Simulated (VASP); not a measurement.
# CoPdO2 (R-3m) in VASP: further runs

The runs below take CoPdO2 through relaxation of shape and atoms at fixed volume, with PBE.

All numbers are computed with VASP 6.6.1; they aren't measurements. Logs are shortened: lines on timing, memory, paths and dates and some standing lists are left out, and cuts for length are marked.

**1. The cell of the first run**

Symmetry: R-3m, No. 166, trigonal system. The conventional cell has a = 2.818 Å, b = 2.818 Å, c = 17.664 Å, α = 90.00°, β = 90.00°, γ = 120.00°. Within 2.5 Å of Co (site symmetry -3m) lie 6 O at 1.89 Å. Within 2.6 Å of Pd (site symmetry -3m) lie 2 O at 1.99 Å. Within 2.6 Å of O (site symmetry 3m) lie 3 Co at 1.89 Å and 1 Pd at 1.99 Å and 3 O at 2.51 Å.

**2. Relaxation of shape and atoms at fixed volume, PBE (10.13 Å³/atom)**

INCAR reads:

```
PREC = Accurate
ENCUT = 600
EDIFF = 1E-7
ISMEAR = 0
SIGMA = 0.05
LREAL = F
LASPH = T
NELM = 60
ALGO = Normal
ISIF = 4
LWAVE = F
LCHARG = F
GGA = PE
IBRION = 2
NSW = 60
EDIFFG = -0.01
```

KPOINTS reads:

```
Automatic mesh
0
Gamma
  14 14 14
```

POSCAR reads:

```
CoPdO2
1.0
    1.4092498487      0.8136307795      5.8880196159
   -1.4092498487      0.8136307795      5.8880196159
    0.0000000000     -1.6272615590      5.8880196159
Co Pd O
1 1 2
Direct
    0.5000000000      0.5000000000      0.5000000000
    0.0000000000      0.0000000000      0.0000000000
    0.8874328081      0.8874328081      0.8874328081
    0.1125671919      0.1125671919      0.1125671919
```

Potentials or basis: VASP PAW PBE potentials, release 64 (Co, Pd, O).

The run is started by

```
cat potpaw_PBE.64/Co/POTCAR potpaw_PBE.64/Pd/POTCAR potpaw_PBE.64/O/POTCAR > POTCAR
mpirun -np 1 vasp_std > vasp.out
```

OUTCAR:

```text
PREC = Accurate
   ENCUT = 600
   EDIFF = 1E-7
   ISMEAR = 0
   LREAL = F
   LASPH = T
   NELM = 60
   ISIF = 4
   GGA = PE
   IBRION = 2
   NSW = 60
   EDIFFG = -0.01

 ion  position               nearest neighbor table
   1  0.500  0.500  0.500-   4 1.89   3 1.89   4 1.89   4 1.89   3 1.89   3 1.89
   2  0.000  0.000  0.000-   3 1.99   4 1.99
   3  0.887  0.887  0.887-   1 1.89   1 1.89   1 1.89   2 1.99
   4  0.113  0.113  0.113-   1 1.89   1 1.89   1 1.89   2 1.99

  LATTYP: Found a trigonal (rhomboedric) cell.
 ALAT       =     6.1087441572
 COS(alpha) =     0.8935606739

  Lattice vectors:

 A1 = (   1.4092498487,   0.8136307795,   5.8880196159)
 A2 = (  -1.4092498487,   0.8136307795,   5.8880196159)
 A3 = (   0.0000000000,  -1.6272615590,   5.8880196159)

Analysis of symmetry for initial positions (statically):
=====================================================================
 Subroutine PRICEL returns:
 Original cell was already a primitive cell.

 Routine SETGRP: Setting up the symmetry group for a
 trigonal (rhombohedral) supercell.

 Subroutine GETGRP returns: Found 12 space group operations
 (whereof 12 operations were pure point group operations)
 out of a pool of 12 trial point group operations.

The static configuration has the point symmetry D_3d.

Analysis of symmetry for dynamics (positions and initial velocities):
=====================================================================
 Subroutine PRICEL returns:
 Original cell was already a primitive cell.

 Routine SETGRP: Setting up the symmetry group for a
 trigonal (rhombohedral) supercell.

 Subroutine GETGRP returns: Found 12 space group operations
 (whereof 12 operations were pure point group operations)
 out of a pool of 12 trial point group operations.

The dynamic configuration has the point symmetry D_3d.

 Subroutine INISYM returns: Found 12 space group operations
 (whereof 12 operations are pure point group operations),
 and found     1 'primitive' translations

----------------------------------------------------------------------------------------

                                     Primitive cell

  volume of cell :      40.5075

  direct lattice vectors                    reciprocal lattice vectors
     1.409249849  0.813630779  5.888019616     0.354798690  0.204843119  0.056612130
    -1.409249849  0.813630779  5.888019616    -0.354798690  0.204843119  0.056612130
     0.000000000 -1.627261559  5.888019616     0.000000000 -0.409686238  0.056612130

  length of vectors
     6.108744157  6.108744157  6.108744157     0.413579191  0.413579191  0.413579191

  position of ions in fractional coordinates (direct lattice)
     0.500000000  0.500000000  0.500000000
     0.000000000  0.000000000  0.000000000
     0.887432808  0.887432808  0.887432808
     0.112567192  0.112567192  0.112567192

  ion indices of the primitive-cell ions
   primitive index   ion index
                 1           1
                 2           2
                 3           3
                 4           4

----------------------------------------------------------------------------------------

 KPOINTS: Automatic mesh

Automatic generation of k-mesh.
 Grid dimensions read from file:
 generate k-points for:   14   14   14

 Generating k-lattice:

  Cartesian coordinates                     Fractional coordinates (reciprocal lattice)
     0.025342764  0.014631651  0.004043724     0.071428571 -0.000000000 -0.000000000
    -0.025342764  0.014631651  0.004043724    -0.000000000  0.071428571 -0.000000000
     0.000000000 -0.029263303  0.004043724    -0.000000000 -0.000000000  0.071428571

  Length of vectors
     0.029541371  0.029541371  0.029541371

  Shift w.r.t. Gamma in fractional coordinates (k-lattice)
     0.000000000  0.000000000  0.000000000

 Subroutine IBZKPT returns following result:
 ===========================================

 Found    288 irreducible k-points:

 Following reciprocal coordinates:
            Coordinates               Weight
  0.000000  0.000000  0.000000      1.000000
  0.071429  0.000000 -0.000000      6.000000
  0.142857 -0.000000 -0.000000      6.000000
  0.214286  0.000000 -0.000000      6.000000
  0.285714  0.000000 -0.000000      6.000000
  0.357143 -0.000000  0.000000      6.000000
[... 16 lines left out ...]
  0.214286  0.142857 -0.000000     12.000000
  0.285714  0.142857 -0.000000     12.000000
 [... further k-points ...]
   k-points           NKPTS =    288   k-points in BZ     NKDIM =    288   number of bands    NBANDS=     19
   number of dos      NEDOS =    301   number of ions     NIONS =      4
   total plane-waves  NPLWV = 125000
   dimension x,y,z NGX =    50 NGY =   50 NGZ =   50
   dimension x,y,z NGXF=   100 NGYF=  100 NGZF=  100
   ions per type =               1   1   2
   NGX,Y,Z   is equivalent  to a cutoff of  13.61, 13.61, 13.61 a.u.
   NGXF,Y,Z  is equivalent  to a cutoff of  27.21, 27.21, 27.21 a.u.
 SYSTEM =  unknown system
   PREC   = accura    normal or accurate (medium, high low for compatibility)
   ISTART =      0    job   : 0-new  1-cont  2-samecut
   ICHARG =      2    charge: 1-file 2-atom 10-const
   ISPIN  =      1    spin polarized calculation?
   LNONCOLLINEAR =      F non collinear calculations
   LSORBIT =      F    spin-orbit coupling
   LASPH  =      T    aspherical Exc in radial PAW
   ENCUT  =  600.0 eV  44.10 Ry    6.64 a.u.  12.20 12.20 12.20*2*pi/ulx,y,z
   NELM   =     60;   NELMIN=  2; NELMDL= -5     # of ELM steps
   EDIFF  = 0.1E-06   stopping-criterion for ELM
   LREAL  =      F    real-space projection
   EDIFFG = -.1E-01   stopping-criterion for IOM
   NSW    =     60    number of steps for IOM
   IBRION =      2    ionic relax: 0-MD 1-quasi-New 2-CG
   NFREE  =      1    steps in history (QN), initial steepest desc. (CG)
   ISIF   =      4    stress and relaxation
   ISYM   =      2    0-nonsym 1-usesym 2-fastsym
   POTIM  = 0.5000    time-step for ionic-motion
   TEBEG  =    0.0;   TEEND  =   0.0 temperature during run
   PSTRESS=    0.0 pullay stress
   NELECT =      31.0000    total number of electrons
   NUPDOWN=      -1.0000    fix difference up-down
   EMIN   =  10.00;   EMAX   =-10.00  energy-range for DOS
   EFERMI =   0.00;   METHOD = LEGACY
   ISMEAR =     0;   SIGMA  =   0.05  broadening in eV -4-tet -1-fermi 0-gaus
   EFERMI_NEDOS =   21; number of points for ismear=-14 and -15
   IALGO  =     38    algorithm
   IMIX   =      4    mixing-type and parameters
     AMIX     =   0.40;   BMIX     =  1.00
     AMIX_MAG =   1.60;   BMIX_MAG =  1.00
  volume/ion in A,a.u.               =      10.13        68.34
  Fermi-wavevector in a.u.,A,eV,Ry     =   1.497442  2.829756 30.508800  2.242334
  Thomas-Fermi vector in A             =   2.609330
   LORBIT       =      0    0 simple, 1 ext, 2 COOP (PROOUT), +10 PAW based schemes
   GGA     = PE    functional components
   LHFCALC =     F    Hartree Fock is set to
   AEXX    =    0.0000 exact exchange contribution
   IVDW    =     0    specifies the selected vdW correction
   LEPSILON=     F    determine dielectric tensor
   LRPA    =     F    only Hartree local field effects (RPA)
 conjugate gradient relaxation of ions
 non-spin polarized calculation
 Gauss-broadening in eV      SIGMA  =   0.05
  energy-cutoff  :      600.00
  volume of cell :       40.51
 maximum number of plane-waves:      1379
 NGX is ok and might be reduce to    50
   NGX = 25   NGY = 25   NGZ = 25

--------------------------------------- Ionic step        1  -------------------------------------------

 number of electron      30.9999998 magnetization

 Free energy of the ion-electron system (eV)
  ---------------------------------------------------
  ext. energy  EPLUGINS =         0.00000000
  ---------------------------------------------------
  free energy    TOTEN  =       -25.56334044 eV

  energy without entropy =      -25.56200421  energy(sigma->0) =      -25.56267232

------------------------ aborting loop because EDIFF is reached ----------------------------------------

  FORCE on cell =-STRESS in cart. coord.  units (eV):
  Direction    XX          YY          ZZ          XY          YZ          ZX
  --------------------------------------------------------------------------------------
  -------------------------------------------------------------------------------------
  Total        2.1459343      2.1459343      2.4515835      0.0000000      0.0000000      0.0000000
  in kB       84.8772173     84.8772173     96.9664317      0.0000000      0.0000000      0.0000000
  external PRESSURE =      88.9069554 kB  Pullay stress =       0.0000000 kB
[... 137 lines left out ...]
  energy  without entropy=      -25.5635596173  energy(sigma->0) =      -25.56419361

--------------------------------------- Ionic step        5  -------------------------------------------

 number of electron      30.9999995 magnetization

 Free energy of the ion-electron system (eV)
  ---------------------------------------------------
  ext. energy  EPLUGINS =         0.00000000
  ---------------------------------------------------
  free energy    TOTEN  =       -25.56485745 eV

  energy without entropy =      -25.56358110  energy(sigma->0) =      -25.56421928

 E-fermi :   8.2550     XC(G=0): -12.5710

 val. band max:        8.2517411082   @ k =  -0.2857  -0.2857   0.1429
 cond. band min:       8.2731632940   @ k =   0.4286   0.2857  -0.0000
 fundamental gap:      0.0214221858
 Fermi energy:         8.2549523562

 k-point     1 :       0.0000    0.0000    0.0000
  band No.  band energies     occupation
      1     -13.0240      2.00000
      2     -11.1067      2.00000
      3      -0.6311      2.00000
      4       1.9440      2.00000
      5       1.9440      2.00000
      6       2.8755      2.00000
[... 11 lines left out ...]
     18      10.2489      0.00000
     19      11.1545      0.00000
[... 489 lines left out ...]
      3       0.1204      2.00000
      4       1.0564      2.00000
      5       2.1037      2.00000
      6       2.7353      2.00000
[... 11 lines left out ...]
     18       9.7562      0.00000
     19      11.9410      0.00000

 [... further k-points ...]
[... 5 lines left out ...]
  --------------------------------------------------------------------------------------
  -------------------------------------------------------------------------------------
  Total        2.1275124      2.1275124      2.1271234      0.0000000     -0.0000000      0.0000000
  in kB       84.1485864     84.1485864     84.1331993      0.0000000     -0.0000000      0.0000000
  external PRESSURE =      84.1434574 kB  Pullay stress =       0.0000000 kB
[... 19 lines left out ...]
  FREE ENERGIE OF THE ION-ELECTRON SYSTEM (eV)
  ---------------------------------------------------
  free  energy   TOTEN  =       -25.5648574480 eV

  energy  without entropy=      -25.5635811036  energy(sigma->0) =      -25.56421928

 reached required accuracy - stopping structural energy minimisation
```

Run time: 46 min. Hardware: 1 thread of Intel Xeon 8259CL, shared host; peak memory 0.58 GiB.

Results:

- Free energy: -25.5649 eV
- Energy gained by relaxing: 0.4 meV/atom
- Ionic steps: 5
- Pressure after relaxing: 8.4 GPa
- Band gap on the k mesh: zero (an odd number of electrons rules out a gap without spin polarisation)

The path:
| step | energy change (eV) | largest force (eV/Å) | pressure (GPa) | volume (Å³) |
| --- | --- | --- | --- | --- |
| 1 | 0.0000 | 0.1366 | 8.89 | 40.51 |
| 2 | -0.0014 | 0.0076 | 8.51 | 40.51 |
| 3 | -0.0014 | 0.0268 | 8.47 | 40.51 |
| 4 | -0.0015 | 0.0165 | 8.40 | 40.51 |
| 5 | -0.0015 | 0.0007 | 8.41 | 40.51 |

Final structure:
```
CELL_PARAMETERS angstrom
1.40668 0.81215 5.90957
-1.40668 0.81215 5.90957
0.00000 -1.62429 5.90957
ATOMIC_POSITIONS crystal
Co 0.50000 0.50000 0.50000
Pd 0.00000 0.00000 0.00000
O 0.88783 0.88783 0.88783
O 0.11217 0.11217 0.11217
```

Caveat: an odd number of electrons without spin polarisation forces a metal; a magnetic or distorted state may lie lower; the run has no spin polarisation; semilocal functionals often make such compounds metallic where correlation or magnetic order opens a gap, which also shifts bond lengths.

**3. Relaxation of shape and atoms at fixed volume, PBE (10.34 Å³/atom)**

This run uses another cell than the first one, of 10.34 Å³/atom.

INCAR reads:

```
ALGO = Normal ; EDIFF = 1E-6
EDIFFG = -0.01 ; ENCUT = 600
GGA = PE ; IBRION = 2
ISIF = 4 ; ISMEAR = 0
LASPH = T ; LCHARG = F
LREAL = F ; LWAVE = F
NELM = 60 ; NSW = 60
PREC = Accurate ; SIGMA = 0.05
```

KPOINTS reads:

```
k-points
0
Gamma
  14 14 14
```

POSCAR reads:

```
CoPdO2
1.0
    1.4212255498      0.8205449537      5.9098175304
   -1.4212255498      0.8205449537      5.9098175304
    0.0000000000     -1.6410899074      5.9098175304
Co Pd O
1 1 2
Direct
    0.5000000000      0.5000000000      0.5000000000
    0.0000000000      0.0000000000      0.0000000000
    0.8871658086      0.8871658086      0.8871658086
    0.1128341914      0.1128341914      0.1128341914
```

Potentials or basis: VASP PAW PBE potentials, release 64 (Co, Pd, O).

The run is started by

```
cat potpaw_PBE.64/Co/POTCAR potpaw_PBE.64/Pd/POTCAR potpaw_PBE.64/O/POTCAR > POTCAR
mpirun -np 1 vasp_std > vasp.out
```

Wall time 49 min (1 thread of Intel Xeon 8259CL, shared host); peak memory 0.59 GiB.

It converged, with:

| Item | Value |
| --- | --- |
| Free energy | -25.5988 eV |
| Energy gained by relaxing | 0.3 meV/atom |
| Ionic steps | 5 |
| Pressure after relaxing | 3.8 GPa |
| Band gap on the k mesh | zero (an odd number of electrons rules out a gap without spin polarisation) |

The path:
```
step  energy change (eV)  largest force (eV/Å)  pressure (GPa)  volume (Å³)
   1              0.0000                0.1307            4.22        41.35
   2             -0.0013                0.0041            3.89        41.35
   3             -0.0013                0.0240            3.82        41.35
   4             -0.0013                0.0120            3.77        41.35
   5             -0.0013                0.0002            3.83        41.35
```

Final structure:
```xyz
4
Lattice="1.4188 0.8192 5.9299 -1.4188 0.8192 5.9299 0.0000 -1.6383 5.9299" Properties=species:S:1:pos:R:3 pbc="T T T"
Co    0.0000    0.0000    8.8948
Pd    0.0000    0.0000    0.0000
O     0.0000    0.0000   15.7892
O     0.0000    0.0000    2.0004
```

Levels at points of the mesh, in eV from the Fermi level:
```
           k point  band 14  band 15  band 16  band 17  band 18  band 19
(0.00, 0.00, 0.00)    -1.58    -1.58    -1.12     1.97     1.97     2.82
(0.50, 0.00, 0.00)    -0.86    -0.48     0.67     1.22     1.56     3.38
(0.50, 0.50, 0.00)    -0.92    -0.48     0.04     1.87     1.96     3.40
(0.50, 0.50, 0.50)    -0.91    -0.91    -0.64     1.68     1.68     4.00
```

Caveat: an odd number of electrons without spin polarisation forces a metal; a magnetic or distorted state may lie lower; the run has no spin polarisation; semilocal functionals often make such compounds metallic where correlation or magnetic order opens a gap, which also shifts bond lengths. Spin polarisation is off, so any magnetic state and its effect on volume and gap are missing.

The gap in the log of VASP goes by the Fermi energy; the results here count the filled bands.